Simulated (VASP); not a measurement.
A run of VASP 6.6.1 is set up as follows.

The input POSCAR:

```
AlGaN2
1.0
    3.0757558967      0.0000000000      0.0000000000
    0.0000000000      3.1320660850      0.0000000000
    0.0000000000      0.0000000000      4.4739596941
Al Ga N
1 1 2
Direct
    0.5000000000      0.5000000000      0.5011580871
    0.0000000000      0.0000000000      0.0014352643
    0.5000000000      0.0000000000      0.7380903531
    0.0000000000      0.5000000000      0.2593162955
```

The input INCAR.step1:

```
SYSTEM = AlGaN2
PREC     = Accurate       ! precision mode
ENCUT    = 520            ! plane-wave cutoff, eV
ISMEAR   = 0              ! smearing method
SIGMA    = 0.02           ! smearing width, eV
LREAL    = .False.        ! projectors in reciprocal space
LASPH    = .True.         ! aspherical terms in the spheres
NELM     = 80             ! most SCF steps
NBANDS   = 21             ! bands
GGA      = PE             ! functional
ALGO     = Normal         ! electronic algorithm
EDIFF    = 1E-4           ! SCF threshold, eV
LWAVE    = .True.         ! write WAVECAR
LCHARG   = .False.        ! write CHGCAR
```

File INCAR.step2:

```
SYSTEM = AlGaN2
PREC     = Accurate       ! precision mode
ENCUT    = 520            ! plane-wave cutoff, eV
EDIFF    = 1E-7           ! SCF threshold, eV
ISMEAR   = 0              ! smearing method
SIGMA    = 0.02           ! smearing width, eV
LREAL    = .False.        ! projectors in reciprocal space
LASPH    = .True.         ! aspherical terms in the spheres
NELM     = 80             ! most SCF steps
ALGO     = Normal         ! electronic algorithm
ISIF     = 2              ! what is computed and relaxed
LWAVE    = .False.        ! write WAVECAR
LCHARG   = .True.         ! write CHGCAR
METAGGA  = R2SCAN         ! meta-GGA
LMIXTAU  = .True.       
LELF     = .True.         ! ELF
LVHAR    = .True.       
NBANDS   = 21             ! bands
ISTART   = 1
```

KPOINTS

```
regular mesh
0
Gamma
  8 8 6
  0 0 0
```

Potentials or basis: VASP PAW PBE potentials, release 64 (Al, Ga_d, N).

The run is started by

```bash
$ cat potpaw_PBE.64/Al/POTCAR potpaw_PBE.64/Ga_d/POTCAR potpaw_PBE.64/N/POTCAR > POTCAR
$ cp INCAR.step1 INCAR
$ mpirun -np 1 vasp_std > vasp.out
$ cp INCAR.step2 INCAR
$ mpirun -np 1 vasp_std > vasp.out
```

Predict the band gap on the k mesh.

3.34 eV.

What does it give for the pressure?

2.6 GPa.

Predict the largest force.

0.093 eV/Å.

Forces on the atoms (eV/Å):
```
Al   0.000  0.000  0.003
Ga   0.000  0.000 -0.004
N    0.000  0.000 -0.093
N    0.000  0.000  0.093
```

Caveat: the cell differs from its parent crystal (uniaxial strain along a: -2.0 %, then relaxed in part); the stress differs along the axes, from 0 to 7 GPa; the PAW data sets were made with another functional, which shifts forces and pressure a little. A k mesh can miss the band edges.

Timing: the r2SCAN single point behind this (4 atoms in its input) took 6.2 min on one MPI rank of Intel Xeon 8259CL. The host was shared with other jobs.
